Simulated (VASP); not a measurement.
## Li3ZrO: relaxation of cell and atoms with PBE

Crystal: Li3ZrO.

```
Li Zr O
1.0
     3.74026    0.00000    0.00000
     0.00000    3.74026    0.00000
     0.00000    0.00000    3.74026
Li Zr O
3 1 1
Direct
  0.50000 0.00000 0.00000
  0.00000 0.50000 0.00000
  0.00000 0.00000 0.50000
  0.50000 0.50000 0.50000
  0.00000 0.00000 0.00000
```

The cell was generated, and may not be a known phase.

```json
{
 "Program": "VASP 6.6.1",
 "Task": "relaxation of cell and atoms",
 "Functional": "PBE",
 "Potentials or basis": "VASP PAW PBE potentials, release 64 (Li_sv, Zr_sv, O)",
 "Cutoff": "750 eV",
 "k mesh": "4 × 4 × 4",
 "Occupations": "gaussian, width 0.2 eV",
 "Spin": "no spin polarisation",
 "Dipole correction": "no",
 "Further INCAR settings": "ALGO = Normal; EDIFF = 1e-07; IBRION = 2; EDIFFG = -0.08; NSW = 36; ISIF = 3"
}
```

| Property | Result |
| --- | --- |
| Relaxed volume | 13.87 Å³/atom |
| Relaxed cell | a = 4.108 Å, b = 4.108 Å, c = 4.108 Å, α = 90.00°, β = 90.00°, γ = 90.00° |
| Space group after relaxing (to 0.1 Å) | Pm-3m (No. 221) |
| Energy gained by relaxing | 189.7 meV/atom |
| Ionic steps | 4 |
| Pressure after relaxing | -0.1 GPa |
| Band gap on the k mesh | zero (an odd number of electrons rules out a gap without spin polarisation) |

Step by step:
```csv
step,energy change (eV),largest force (eV/Å),pressure (GPa),volume (Å³)
1,0.0000,0.0000,22.57,52.32
2,-0.8918,0.0000,3.99,64.30
3,-0.9378,0.0000,-1.47,71.48
4,-0.9487,0.0000,-0.13,69.34
```

Final structure:
```
CELL_PARAMETERS angstrom
4.10830 0.00000 0.00000
0.00000 4.10830 0.00000
0.00000 0.00000 4.10830
ATOMIC_POSITIONS crystal
Li 0.50000 0.00000 0.00000
Li 0.00000 0.50000 0.00000
Li 0.00000 0.00000 0.50000
Zr 0.50000 0.50000 0.50000
O 0.00000 0.00000 0.00000
```

Levels at points of the mesh, in eV from the Fermi level:
```
           k point  band 11  band 12  band 13  band 14  band 15  band 16
(0.00, 0.00, 0.00)    -3.82    -3.24    -0.78    -0.78     1.38     1.38
(0.50, 0.00, 0.00)    -3.81    -0.92    -0.66     0.31     0.76     0.76
(0.50, 0.50, 0.00)    -3.53    -2.22    -0.43     0.25     0.25     1.73
(0.50, 0.50, 0.50)    -3.72     0.32     0.32     0.32     0.66     0.66
```

Wall time 72 s on 1 thread of Intel(R) Xeon(R) Processor (Emerald Rapids) (shared host), peak memory 0.22 GiB.

Caveat: the k points lie up to 0.38 Å⁻¹ apart in the final cell, too coarse for converged energies and pressures of a metal; the volume moved by over 15 % at a fixed basis, so the end points are rough.
